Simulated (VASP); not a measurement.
# SmO3 (Im-3m) in VASP: a series of runs

The runs below take SmO3 through single point, relaxation of cell and atoms, with PBE.

All numbers are computed with VASP 6.6.1; they aren't measurements. Logs are shortened: lines on timing, memory, paths and dates and some standing lists are left out, and cuts for length are marked.

## Step 1: The cell of the first run

The structure is cubic, space group Im-3m (No. 229). The conventional cell has a = 4.683 Å, b = 4.683 Å, c = 4.683 Å, α = 90.00°, β = 90.00°, γ = 90.00°. Within 3.1 Å of Sm (site symmetry m-3m) lie 6 O at 2.34 Å. Within 3.1 Å of O (site symmetry 4/mmm) lie 2 Sm at 2.34 Å and 4 O at 2.34 Å.

## Step 2: Single point, PBE

INCAR

```
SYSTEM = SmO3
ALGO     = Normal         ! electronic algorithm
EDIFF    = 1E-7           ! SCF threshold, eV
ENCUT    = 520            ! plane-wave cutoff, eV
GGA      = PE             ! functional
ISIF     = 2              ! what is computed and relaxed
ISMEAR   = 0              ! smearing method
LASPH    = .TRUE.         ! aspherical terms in the spheres
LCHARG   = .FALSE.        ! write CHGCAR
LREAL    = .FALSE.        ! projectors in reciprocal space
LWAVE    = .FALSE.        ! write WAVECAR
NBANDS   = 25             ! bands
NELM     = 100            ! most SCF steps
PREC     = Accurate       ! precision mode
SIGMA    = 0.1            ! smearing width, eV
```

KPOINTS

```
k-points
0
G
  6 6 6
  0 0 0
```

POSCAR

```
SmO3
1.0
   -2.3413207377      2.3413207377      2.3413207377
    2.3413207377     -2.3413207377      2.3413207377
    2.3413207377      2.3413207377     -2.3413207377
Sm O
1 3
Direct
    0.0000000000      0.0000000000      0.0000000000
    0.0000000000      0.5000000000      0.5000000000
    0.5000000000      0.0000000000      0.5000000000
    0.5000000000      0.5000000000      0.0000000000
```

Potentials or basis: VASP PAW PBE potentials, release 64 (Sm, O).

The run is started by

```sh
cat potpaw_PBE.64/Sm/POTCAR potpaw_PBE.64/O/POTCAR > POTCAR
mpirun -np 1 vasp_std > vasp.out
```

OUTCAR:

```text
SYSTEM = SmO3
   EDIFF = 1E-7
   ENCUT = 520
   GGA = PE
   ISIF = 2
   ISMEAR = 0
   LASPH = .TRUE.
   LREAL = .FALSE.
   NELM = 100
   PREC = Accurate

 ion  position               nearest neighbor table
   1  0.000  0.000  0.000-   2 2.34   3 2.34   4 2.34   2 2.34   3 2.34   4 2.34
   2  0.000  0.500  0.500-   1 2.34   1 2.34
   3  0.500  0.000  0.500-   1 2.34   1 2.34
   4  0.500  0.500  0.000-   1 2.34   1 2.34

  LATTYP: Found a body centered cubic cell.
 ALAT       =     4.6826414754

  Lattice vectors:

 A1 = (  -2.3413207377,   2.3413207377,   2.3413207377)
 A2 = (   2.3413207377,  -2.3413207377,   2.3413207377)
 A3 = (   2.3413207377,   2.3413207377,  -2.3413207377)

Analysis of symmetry for initial positions (statically):
=====================================================================
 Subroutine PRICEL returns:
 Original cell was already a primitive cell.

 Routine SETGRP: Setting up the symmetry group for a
 body centered cubic supercell.

 Subroutine GETGRP returns: Found 48 space group operations
 (whereof 48 operations were pure point group operations)
 out of a pool of 48 trial point group operations.

The static configuration has the point symmetry O_h .

Analysis of symmetry for dynamics (positions and initial velocities):
=====================================================================
 Subroutine PRICEL returns:
 Original cell was already a primitive cell.

 Routine SETGRP: Setting up the symmetry group for a
 body centered cubic supercell.

 Subroutine GETGRP returns: Found 48 space group operations
 (whereof 48 operations were pure point group operations)
 out of a pool of 48 trial point group operations.

The dynamic configuration has the point symmetry O_h .

 Subroutine INISYM returns: Found 48 space group operations
 (whereof 48 operations are pure point group operations),
 and found     1 'primitive' translations

----------------------------------------------------------------------------------------

                                     Primitive cell

  volume of cell :      51.3384

  direct lattice vectors                    reciprocal lattice vectors
    -2.341320738  2.341320738  2.341320738     0.000000000  0.213554680  0.213554680
     2.341320738 -2.341320738  2.341320738     0.213554680  0.000000000  0.213554680
[... 78 lines left out ...]
   ENCUT  =  520.0 eV  38.22 Ry    6.18 a.u.   7.54  7.54  7.54*2*pi/ulx,y,z
   NELM   =    100;   NELMIN=  2; NELMDL= -5     # of ELM steps
   EDIFF  = 0.1E-06   stopping-criterion for ELM
   LREAL  =      F    real-space projection
   EDIFFG = 0.1E-05   stopping-criterion for IOM
   NSW    =      0    number of steps for IOM
   IBRION =     -1    ionic relax: 0-MD 1-quasi-New 2-CG
   NFREE  =      0    steps in history (QN), initial steepest desc. (CG)
   ISIF   =      2    stress and relaxation
   ISYM   =      2    0-nonsym 1-usesym 2-fastsym
   POTIM  = 0.5000    time-step for ionic-motion
   TEBEG  =    0.0;   TEEND  =   0.0 temperature during run
   PSTRESS=    0.0 pullay stress
   NELECT =      34.0000    total number of electrons
   NUPDOWN=      -1.0000    fix difference up-down
   EMIN   =  10.00;   EMAX   =-10.00  energy-range for DOS
   EFERMI =   0.00;   METHOD = LEGACY
   ISMEAR =     0;   SIGMA  =   0.10  broadening in eV -4-tet -1-fermi 0-gaus
   EFERMI_NEDOS =   21; number of points for ismear=-14 and -15
   IALGO  =     38    algorithm
   IMIX   =      4    mixing-type and parameters
     AMIX     =   0.40;   BMIX     =  1.00
     AMIX_MAG =   1.60;   BMIX_MAG =  1.00
  volume/ion in A,a.u.               =      12.83        86.61
  Fermi-wavevector in a.u.,A,eV,Ry     =   1.426988  2.696616 27.705460  2.036294
  Thomas-Fermi vector in A             =   2.547206
   LORBIT       =      0    0 simple, 1 ext, 2 COOP (PROOUT), +10 PAW based schemes
   GGA     = PE    functional components
   LHFCALC =     F    Hartree Fock is set to
   AEXX    =    0.0000 exact exchange contribution
   IVDW    =     0    specifies the selected vdW correction
   LEPSILON=     F    determine dielectric tensor
   LRPA    =     F    only Hartree local field effects (RPA)
 non-spin polarized calculation
 Gauss-broadening in eV      SIGMA  =   0.10
  energy-cutoff  :      520.00
  volume of cell :       51.34
 maximum number of plane-waves:      1409
   NGX = 15   NGY = 15   NGZ = 15

 number of electron      33.9999991 magnetization

 Free energy of the ion-electron system (eV)
  ---------------------------------------------------
  ext. energy  EPLUGINS =         0.00000000
  ---------------------------------------------------
  free energy    TOTEN  =       -25.03939793 eV

  energy without entropy =      -24.95183141  energy(sigma->0) =      -24.99561467

 E-fermi :   2.4879     XC(G=0): -11.0077

 val. band max:        2.4836455931   @ k =   0.1667   0.0000   0.0000
 cond. band min:       2.4918231256   @ k =   0.3333   0.0000   0.0000
 fundamental gap:      0.0081775325
 Fermi energy:         2.4879107340

 k-point     1 :       0.0000    0.0000    0.0000
  band No.  band energies     occupation
      1     -36.3677      2.00000
      2     -16.0111      2.00000
      3     -15.9165      2.00000
      4     -15.9165      2.00000
      5     -15.9165      2.00000
      6     -13.9722      2.00000
[... 437 lines left out ...]
     24       8.6139      0.00000
     25       8.6139      0.00000

------------------------ aborting loop because EDIFF is reached ----------------------------------------

  FORCE on cell =-STRESS in cart. coord.  units (eV):
  Direction    XX          YY          ZZ          XY          YZ          ZX
  --------------------------------------------------------------------------------------
  -------------------------------------------------------------------------------------
  Total       -2.4349117     -2.4349117     -2.4349117      0.0000000     -0.0000000     -0.0000000
  in kB      -75.9890604    -75.9890604    -75.9890604      0.0000000     -0.0000000     -0.0000000
  external PRESSURE =     -75.9890604 kB  Pullay stress =       0.0000000 kB

 VOLUME and BASIS-vectors are now :
 -----------------------------------------------------------------------------
  energy-cutoff  :      520.00
  volume of cell :       51.34
      direct lattice vectors                 reciprocal lattice vectors
    -2.341320738  2.341320738  2.341320738     0.000000000  0.213554680  0.213554680
     2.341320738 -2.341320738  2.341320738     0.213554680  0.000000000  0.213554680
     2.341320738  2.341320738 -2.341320738     0.213554680  0.213554680  0.000000000

 POSITION                                       TOTAL-FORCE (eV/Angst)
 -----------------------------------------------------------------------------------
      0.00000      0.00000      0.00000        -0.000000     -0.000000     -0.000000
      2.34132      0.00000      0.00000         0.000000     -0.000000      0.000000
      0.00000      2.34132      0.00000        -0.000000      0.000000     -0.000000
      0.00000      0.00000      2.34132         0.000000     -0.000000      0.000000
 -----------------------------------------------------------------------------------
    total drift:                                0.000000     -0.000000      0.000000

  FREE ENERGIE OF THE ION-ELECTRON SYSTEM (eV)
  ---------------------------------------------------
  free  energy   TOTEN  =       -25.0393979335 eV

  energy  without entropy=      -24.9518314064  energy(sigma->0) =      -24.99561467
```

OSZICAR:

```text
N       E                     dE             d eps       ncg     rms          rms(c)
DAV:   1     0.260264761032E+03    0.26026E+03   -0.14903E+04  1112   0.614E+03
DAV:   2     0.833321180783E+01   -0.25193E+03   -0.20584E+03  1192   0.533E+02
DAV:   3    -0.362550392529E+02   -0.44588E+02   -0.40260E+02  1220   0.186E+02
[... 50 lines left out ...]
DAV:  54    -0.250393774243E+02   -0.10702E-03   -0.12315E-04  1108   0.235E-01    0.130E-01
DAV:  55    -0.250393790342E+02   -0.16098E-05   -0.60045E-05  1192   0.152E-01    0.873E-02
DAV:  56    -0.250393911882E+02   -0.12154E-04   -0.86366E-06  1174   0.620E-02    0.431E-02
DAV:  57    -0.250393955267E+02   -0.43385E-05   -0.16395E-06  1324   0.167E-02    0.293E-02
DAV:  58    -0.250393979871E+02   -0.24604E-05   -0.86833E-07  1051   0.180E-02    0.187E-02
DAV:  59    -0.250393979335E+02    0.53666E-07   -0.19391E-07   730   0.798E-03
   1 F= -.25039398E+02 E0= -.24995615E+02  d E =-.875665E-01
```

Run time: 1.8 min. Hardware: 1 thread of Intel Xeon Platinum 8259CL at 2.50GHz (Skylake/Cascade Lake), shared host; peak memory 0.18 GiB.

Results:

```
Free energy            : -25.0394 eV
Pressure               : -7.6 GPa
Band gap on the k mesh : zero (band 17 reaches 2.81 eV, above the bottom of band 18 at 2.35 eV)
```

Levels at points of the mesh, in eV from the Fermi level:
| k point | band 13 | band 14 | band 15 | band 16 | band 17 | band 18 | band 19 | band 20 |
| --- | --- | --- | --- | --- | --- | --- | --- | --- |
| (0.00, 0.00, 0.00) | -2.28 | 0.01 | 0.01 | 0.01 | 0.32 | 0.47 | 0.47 | 0.47 |
| (0.50, 0.00, 0.00) | -2.15 | -2.11 | -1.62 | -0.17 | -0.14 | -0.02 | 0.13 | 0.16 |
| (0.50, 0.50, 0.50) | -2.02 | -0.32 | -0.32 | -0.32 | 0.21 | 0.60 | 0.60 | 0.60 |

Caveat: spin-orbit coupling is left out, which moves the levels of the heavy elements; the run has no spin polarisation; without U or exact exchange the f levels are misplaced, which can close gaps and shift moments and volumes. With open d or f shells a metallic result of PBE can be an artefact of self-interaction; +U or a hybrid may open a gap.

## Step 3: Relaxation of cell and atoms, PBE

This run uses another cell than the first one, of 14.52 Å³/atom, 1.131 times its volume.

INCAR

```
PREC = Accurate ; ENCUT = 600
EDIFF = 1E-6 ; ISMEAR = 0
SIGMA = 0.1 ; LREAL = F
LASPH = T ; NELM = 100
ALGO = Normal ; ISIF = 3
LWAVE = F ; LCHARG = F
GGA = PE ; IBRION = 2
NSW = 90 ; EDIFFG = -0.04
```

KPOINTS

```
regular mesh
0
Gamma
  6 6 6
```

POSCAR

```
SmO3
1.0
   -2.4395013600      2.4395013600      2.4395013600
    2.4395013600     -2.4395013600      2.4395013600
    2.4395013600      2.4395013600     -2.4395013600
Sm O
1 3
Direct
    0.0000000000      0.0000000000      0.0000000000
    0.0000000000      0.5000000000      0.5000000000
    0.5000000000      0.0000000000      0.5000000000
    0.5000000000      0.5000000000      0.0000000000
```

Potentials or basis: VASP PAW PBE potentials, release 64 (Sm, O).

The run is started by

```sh
cat potpaw_PBE.64/Sm/POTCAR potpaw_PBE.64/O/POTCAR > POTCAR
mpirun -np 1 vasp_std > vasp.out
```

Wall time 10 min (1 thread of Intel Xeon Platinum 8259CL at 2.50GHz (Skylake/Cascade Lake), shared host); peak memory 0.23 GiB.

It converged, with:

```
Free energy                            : -25.1416 eV
Relaxed volume                         : 12.07 Å³/atom
Relaxed cell                           : a = 3.973 Å, b = 3.973 Å, c = 3.973 Å, α = 109.47°, β = 109.47°, γ = 109.47°
Space group after relaxing (to 0.05 Å) : Im-3m (No. 229)
Energy gained by relaxing              : 159.2 meV/atom
Ionic steps                            : 4
Pressure after relaxing                : -0.3 GPa
Band gap on the k mesh                 : zero (band 17 reaches 3.38 eV, above the bottom of band 18 at 2.91 eV)
```

The path:
```tsv
step	energy change (eV)	largest force (eV/Å)	pressure (GPa)	volume (Å³)
1	0.0000	0.0000	-17.40	58.07
2	-1.0812	0.0000	22.27	45.80
3	-0.6357	0.0000	1.03	47.82
4	-0.6367	0.0000	-0.29	48.27
```

Final structure:
```cif
data_structure
_symmetry_space_group_name_H-M 'P 1'
_symmetry_Int_Tables_number 1
_cell_length_a 3.9727
_cell_length_b 3.9727
_cell_length_c 3.9727
_cell_angle_alpha 109.471
_cell_angle_beta 109.471
_cell_angle_gamma 109.471
_cell_volume 48.27
loop_
_atom_site_label
_atom_site_type_symbol
_atom_site_fract_x
_atom_site_fract_y
_atom_site_fract_z
_atom_site_occupancy
Sm1 Sm 0.00000 0.00000 0.00000 1
O1 O 0.00000 0.50000 0.50000 1
O2 O 0.50000 0.00000 0.50000 1
O3 O 0.50000 0.50000 0.00000 1
```

Levels at points of the mesh, in eV from the Fermi level:
| k point | band 13 | band 14 | band 15 | band 16 | band 17 | band 18 | band 19 | band 20 |
| --- | --- | --- | --- | --- | --- | --- | --- | --- |
| (0.00, 0.00, 0.00) | -2.41 | 0.02 | 0.02 | 0.02 | 0.31 | 0.54 | 0.54 | 0.54 |
| (0.50, 0.00, 0.00) | -2.32 | -2.25 | -1.80 | -0.19 | -0.15 | -0.02 | 0.13 | 0.17 |
| (0.50, 0.50, 0.50) | -2.13 | -0.35 | -0.35 | -0.35 | 0.18 | 0.66 | 0.66 | 0.66 |

Caveat: the volume moved by over 15 % at a fixed basis, so the end points are rough; spin-orbit coupling is left out, which moves the levels of the heavy elements; the run has no spin polarisation; without U or exact exchange the f levels are misplaced, which can close gaps and shift moments and volumes. With open d or f shells a metallic result of PBE can be an artefact of self-interaction; +U or a hybrid may open a gap.
